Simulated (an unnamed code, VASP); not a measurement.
# Two plane-wave programs on AlN

Contents of INCAR:

```
ALGO     = Normal         # electronic algorithm
EDIFF    = 1E-6           # SCF threshold, eV
ENCUT    = 520            # plane-wave cutoff, eV
GGA      = PS             # functional
ISIF     = 2              # what is computed and relaxed
ISMEAR   = 0              # smearing method
LASPH    = T              # aspherical terms in the spheres
LCHARG   = F              # write CHGCAR
LREAL    = F              # projectors in reciprocal space
LWAVE    = F              # write WAVECAR
NBANDS   = 26             # bands
NELM     = 60             # most SCF steps
PREC     = Accurate       # precision mode
SIGMA    = 0.05           # smearing width, eV
```

The input KPOINTS:

```
k-points
0
Gamma
  8 8 8
```

The input POSCAR:

```
AlN
1.0
   -3.1135599857      0.0000000000      0.0000000000
    0.0000000000      5.3928440876      0.0000000000
    1.5567799928     -2.6964220438     -4.9833504711
Al N
4 4
Direct
    1.0105521302      0.3289687648      0.9984934868
    0.5105521302      0.8289687648      0.9984934868
    0.2379413566      0.9195247220      0.4984934868
    0.7379413566      0.4195247220      0.4984934868
    0.7981515710      0.1337968252      0.6165031751
    0.2981515710      0.6337968252      0.6165031751
    0.0683516041      0.7327063499      0.1165031751
    0.5683516041      0.2327063499      0.1165031751
```

Input for the unnamed code:

```yaml
crystal:
  lattice:
    - [-3.1135599857, 0.0, 0.0]
    - [0.0, 5.3928440876, 0.0]
    - [1.5567799928, -2.6964220438, -4.9833504711]
  atoms:
    - { symbol: Al, position: [1.0105521302, 0.3289687648, 0.9984934868] }
    - { symbol: Al, position: [0.5105521302, 0.8289687648, 0.9984934868] }
    - { symbol: Al, position: [0.2379413566, 0.919524722, 0.4984934868] }
    - { symbol: Al, position: [0.7379413566, 0.419524722, 0.4984934868] }
    - { symbol: "N", position: [0.798151571, 0.1337968252, 0.6165031751] }
    - { symbol: "N", position: [0.298151571, 0.6337968252, 0.6165031751] }
    - { symbol: "N", position: [0.0683516041, 0.7327063499, 0.1165031751] }
    - { symbol: "N", position: [0.5683516041, 0.2327063499, 0.1165031751] }
basis:
  ecutwfc: 520.0
kpoints:
  mp_grid: { grid: [8, 8, 8] }
hamiltonian:
  xc: pbesol
  pseudopotentials: { kind: paw, paw: { folder: soft_1 } }
scf:
  occupations: { method: gaussian, width: 0.05 }
output:
  forces: true
  stress: true
  eigenvalues: true
```

Change from the starting cell: mode 4 frozen in at -0.035 Å and mode 15 at -0.042 Å (largest displacements).

Alike in both runs: task single point; functional PBEsol; k mesh 8 × 8 × 8; occupations gaussian, width 0.05 eV; no spin polarisation.

```csv
,VASP,unnamed code
version,VASP 6.6.1,unnamed code
potentials or method,"VASP PAW PBE potentials, release 64 (Al, N)","scalar-relativistic, plane waves, PAW"
plane-wave cutoff (eV),520,520
valence electrons in the cell,32,32
```

|  | VASP | unnamed code | unnamed code less VASP |
| --- | --- | --- | --- |
| gap on the k mesh at the Fermi level (eV) | 4.09 | 4.07 | -0.016 |
| least direct gap on the mesh (eV) | 4.09 | 4.07 | -0.016 |
| pressure (GPa) | 0.5 | 0.5 | -0.02 |
| traceless stress, the component that is largest in VASP (GPa) | 4.62 | 4.55 | -0.065 |
| rms of the force components (eV/Å) | 0.466 | 0.462 | -0.0040 |

VASP's potentials were made for PBE, not for PBEsol, and the unnamed code warns of the same on its side. Atom by atom the forces differ by 0.004 eV/Å (rms over components).

Time and hardware:

- unnamed code: 15 s of wall time on 2 threads of an Arm Neoverse V1, started by `dft run input.yaml --threads 2 --pin off --max-ram 4096MiB --backend cpu --events-out ev --progress --plain --runs-dir out`.

Each run was timed once on a shared host, so it is rough. A time includes anything else that the run computed. The unnamed code was a development build.
